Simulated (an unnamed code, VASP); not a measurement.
**SiC in VASP and in the unnamed code**

The input POSCAR:

```
SiC
1.0
    3.0451848629      0.0000000000      0.0000000000
   -1.5225924315      2.6372074505      0.0000000000
    0.0000000000      0.0000000000     22.6000000000
Si C
1 1
Direct
    0.3333333333      0.6666666667      0.3229779970
    0.6666666667      0.3333333333      0.3226719164
```

The input INCAR.step1:

```
  PREC = Accurate
  ENCUT = 580
  ISMEAR = 0
  SIGMA = 0.04
  LREAL = False
  LASPH = True
  NELM = 120
  LDIPOL = True
  IDIPOL = 3
  DIPOL = 0.5 0.5 0.323
  NBANDS = 11
  GGA = PE
  ALGO = Normal
  EDIFF = 1E-5
  LWAVE = True
  LCHARG = False
  GGA_COMPAT = False
  NELMDL = -8
```

File INCAR.step2:

```
  PREC = Accurate
  ENCUT = 580
  EDIFF = 1E-6
  ISMEAR = 0
  SIGMA = 0.04
  LREAL = False
  LASPH = True
  NELM = 120
  ALGO = Normal
  ISIF = 2
  LWAVE = False
  LCHARG = False
  LDIPOL = True
  IDIPOL = 3
  DIPOL = 0.5 0.5 0.323
  METAGGA = R2SCAN
  LMIXTAU = True
  LUSE_VDW = True
  IVDW_NL = 2
  BPARAM = 11.95
  CPARAM = 0.0093
  NBANDS = 11
  ISTART = 1
  GGA_COMPAT = False
```

KPOINTS

```
Automatic mesh
0
Gamma
  12 12 1
```

Input for the unnamed code:

```yaml
crystal:
  lattice:
    - [3.0451848629, 0.0, 0.0]
    - [-1.5225924315, 2.6372074505, 0.0]
    - [0.0, 0.0, 22.6]
  atoms:
    - { symbol: Si, position: [0.3333333333, 0.6666666667, 0.322977997] }
    - { symbol: C, position: [0.6666666667, 0.3333333333, 0.3226719164] }
basis:
  ecutwfc: 500
kpoints:
  mp_grid: { grid: [12, 12, 1] }
hamiltonian:
  xc: r2scan
  dispersion: rvv10
scf:
  occupations: { method: gaussian, width: 0.04 }
  n_extra_bands: 6
  max_iter: 160
output:
  forces: true
  eigenvalues: true
efield:
  axis: 3
  dipole_correction: true
```

Alike in both runs: task single point; functional r2SCAN; dispersion rVV10; k mesh 12 × 12 × 1; occupations gaussian, width 0.04 eV; no spin polarisation.

```csv
,VASP,unnamed code
version,VASP 6.6.1,unnamed code
potentials or method,"VASP PAW PBE potentials, release 64 (Si, C), cutoff 580 eV","scalar-relativistic, plane waves, PAW"
valence electrons in the cell,8,8
```

|  | VASP | unnamed code | unnamed code less VASP |
| --- | --- | --- | --- |
| gap on the k mesh at the Fermi level (eV) | 2.92 | 2.93 | +0.009 |
| least direct gap on the mesh (eV) | 3.02 | 3.03 | +0.014 |
| rms of the force components (eV/Å) | 0.024 | 0.024 | -0.0004 |

VASP's potentials were made for PBE, not for r2SCAN. Atom by atom the forces differ by 0.000 eV/Å (rms over components).

Run times:

|  | VASP | unnamed code |
| --- | --- | --- |
| wall time | not given | 29 s |
| run on | 1 core | 2 threads |
| processor | Intel Xeon Platinum 8375C (Ice Lake) | Arm Neoverse N1 |
| launch command | `mpirun -np 1 vasp_std > vasp.out` | `dft run input.yaml --threads 2 --pin off --max-ram 5120MiB --backend cpu --events-out ev --progress --plain --runs-dir out` |

Each time is that of a single run on a host shared with other jobs, which can slow it. A run may also have computed things that aren't shown. The unnamed code was a development build. These times show the scale of the cost.
